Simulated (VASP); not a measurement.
**SiSeS: relaxation of cell and atoms with LDA**

System: SiSeS, a slab with vacuum.

```
Si S Se
1.0
     3.34171    0.00000    0.00000
    -1.67085    2.89400    0.00000
     0.00000    0.00000   29.57198
Si S Se
1 1 1
Cartesian
  0.0000 1.9293 9.0647
  1.6709 0.9647 10.4941
  1.6709 0.9647 7.4412
```

```
Program                : VASP 6.6.1
Task                   : relaxation of cell and atoms
Functional             : LDA
Potentials or basis    : VASP PAW LDA potentials, release 64 (Si, S, Se)
Cutoff                 : 500 eV
k mesh                 : 12 × 12 × 1
Occupations            : fermi-dirac, width 0.02 eV
Spin                   : no spin polarisation
Dipole correction      : yes
Further INCAR settings : ALGO = Normal; EDIFF = 1e-07; NELMDL = -8; IBRION = 2; EDIFFG = -0.005; NSW = 80; ISIF = 3
```

```
Relaxed cell                          : a = 3.246 Å, b = 3.246 Å, c = 29.572 Å, α = 90.00°, β = 90.00°, γ = 120.00°
Space group after relaxing (to 0.1 Å) : P3m1 (No. 156)
Energy gained by relaxing             : 15.0 meV/atom
Ionic steps                           : 18
Band gap on the k mesh                : zero (bands 8 and 9 overlap by 1.10 eV)
```

Forces in eV/Å, atoms in the order of the input:
```
Si   0.000  0.000  0.000
S    0.000  0.000  0.003
Se   0.000  0.000 -0.002
```

The path:
```csv
step,energy change (eV),largest force (eV/Å),pressure (GPa),volume (Å³)
1,0.0000,0.3200,-0.80,285.99
2,-0.0340,0.2271,0.28,270.97
3,-0.0376,0.0894,0.01,274.43
4,-0.0376,0.0864,-0.01,274.66
5,-0.0379,0.0382,-0.01,274.60
6,-0.0379,0.0413,-0.01,274.58
7,-0.0383,0.0656,0.01,273.94
8,-0.0402,0.1762,0.07,272.03
9,-0.0433,0.1504,0.17,268.22
10,-0.0434,0.1584,0.14,269.44
11,-0.0436,0.1498,0.15,268.88
12,-0.0436,0.1449,0.15,268.76
13,-0.0437,0.1350,0.15,268.50
14,-0.0438,0.1280,0.14,268.58
15,-0.0441,0.1074,0.12,268.80
16,-0.0446,0.0663,0.07,269.23
17,-0.0448,0.0149,-0.02,270.11
18,-0.0449,0.0026,0.00,269.92
```

Final structure:
```yaml
crystal:
  lattice:
    - [3.24647, 0.00000, 0.00000]
    - [-1.62323, 2.81153, 0.00000]
    - [0.00000, 0.00000, 29.57198]
  atoms:
    - { symbol: Si, position: [0.33333, 0.66667, 0.30733] }
    - { symbol: S, position: [0.66667, 0.33333, 0.35490] }
    - { symbol: Se, position: [0.66667, 0.33333, 0.25080] }
```

Levels at points of the mesh, in eV from the Fermi level:
| k point | band 5 | band 6 | band 7 | band 8 | band 9 | band 10 | band 11 | band 12 |
| --- | --- | --- | --- | --- | --- | --- | --- | --- |
| (0.00, 0.00, 0.00) | -1.44 | -1.44 | 0.72 | 0.72 | 1.71 | 3.85 | 3.85 | 4.18 |
| (0.50, 0.00, 0.00) | -5.03 | -3.32 | -1.15 | -1.04 | -0.38 | 1.26 | 3.65 | 5.12 |

Wall time 10 min on 1 thread of AMD EPYC 7R13 Processor (Zen 3), on a shared host, peak memory 0.3 GiB.

Caveat: the relaxation moved the vacuum too, so the length across it says nothing of the material.
